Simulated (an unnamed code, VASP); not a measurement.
**One calculation of ZnSe, two programs**

Contents of POSCAR:

```
ZnSe
1.0
    0.0000000000      2.7737934861      2.7737934861
    2.7737934861      0.0000000000      2.7737934861
    2.7737934861      2.7737934861      0.0000000000
Zn Se
1 1
Direct
    0.0000000000      0.0000000000      0.0000000000
    0.2500000000      0.2500000000      0.2500000000
```

The input INCAR.step1:

```
ALGO = Normal
EDIFF = 1E-5
ENCUT = 400
GGA = PE
GGA_COMPAT = False
ISIF = 2
ISMEAR = 0
LASPH = True
LCHARG = False
LREAL = False
LWAVE = True
NBANDS = 16
NELM = 120
PREC = Accurate
SIGMA = 0.01
```

File INCAR.step2:

```
ALGO = Normal
EDIFF = 1E-6
ENCUT = 400
GGA = PE
GGA_COMPAT = False
HFSCREEN = 0.2079
ISIF = 2
ISMEAR = 0
ISTART = 1
LASPH = True
LCHARG = False
LHFCALC = True
LREAL = False
LWAVE = False
NBANDS = 16
NELM = 120
PREC = Accurate
PRECFOCK = Normal
SIGMA = 0.01
```

File KPOINTS:

```
k-points
0
Gamma
  6 6 6
```

Input for the unnamed code:

```yaml
crystal:
  lattice:
    - [0.0, 2.7737934861, 2.7737934861]
    - [2.7737934861, 0.0, 2.7737934861]
    - [2.7737934861, 2.7737934861, 0.0]
  atoms:
    - { symbol: Zn, position: [0.0, 0.0, 0.0] }
    - { symbol: Se, position: [0.25, 0.25, 0.25] }
kpoints:
  mp_grid: { grid: [6, 6, 6] }
  band_path:
    path:
      - [0.0, 0.0, 0.0]
      - [-0.5, -0.5, 0.0]
      - [-0.375, -0.375, 0.25]
      - [-0.375, 0.0, 0.375]
      - [0.0, 0.0, 0.5]
      - [-0.5, -0.25, 0.25]
    npoints: 1
hamiltonian:
  xc: hse06
scf:
  occupations: { method: fixed }
  n_extra_bands: 4
output:
  forces: true
  stress: true
  eigenvalues: true
```

Change from the starting cell: hydrostatic strain -2.1%.

Alike in both runs: task single point; functional HSE06; k mesh 6 × 6 × 6; no spin polarisation.

|  | VASP | unnamed code |
| --- | --- | --- |
| version | VASP 6.6.1 | unnamed code |
| potentials or method | VASP PAW PBE potentials, release 64 (Zn, Se) | plane waves, PAW |
| plane-wave cutoff (eV) | 400 | 420 |
| occupations | gaussian, width 0.01 eV | fixed |
| valence electrons in the cell | 18 | 28 |

|  | VASP | unnamed code | unnamed code less VASP |
| --- | --- | --- | --- |
| gap on the k mesh at the Fermi level (eV) | 2.70 | 2.71 | +0.010 |
| pressure (GPa) | 5.8 | 6.1 | +0.29 |

VASP's potentials hold 18 valence electrons a cell and the unnamed code's 28, so a difference there can come from the potentials and not from the codes. The unnamed code's warnings: stress exchange threshold loose, stress scf threshold loose.

Run times:

|  | unnamed code | VASP |
| --- | --- | --- |
| wall time | 64 s | not given |
| run on | 4 threads | 1 core |
| processor | Intel Xeon Platinum 8259CL (Skylake/Cascade Lake) | Intel Xeon 6975P-C (Granite Rapids) |
| launch command | `dft run input.yaml --threads 4 --pin off --max-ram 5529MiB --backend cpu --events-out ev --progress --plain --runs-dir out` | `mpirun -np 1 vasp_std > vasp.out` |

Each time is that of a single run on a shared host, so it is rough. A time includes anything else that the run computed. The unnamed code was a development build. These times show the scale of the cost.
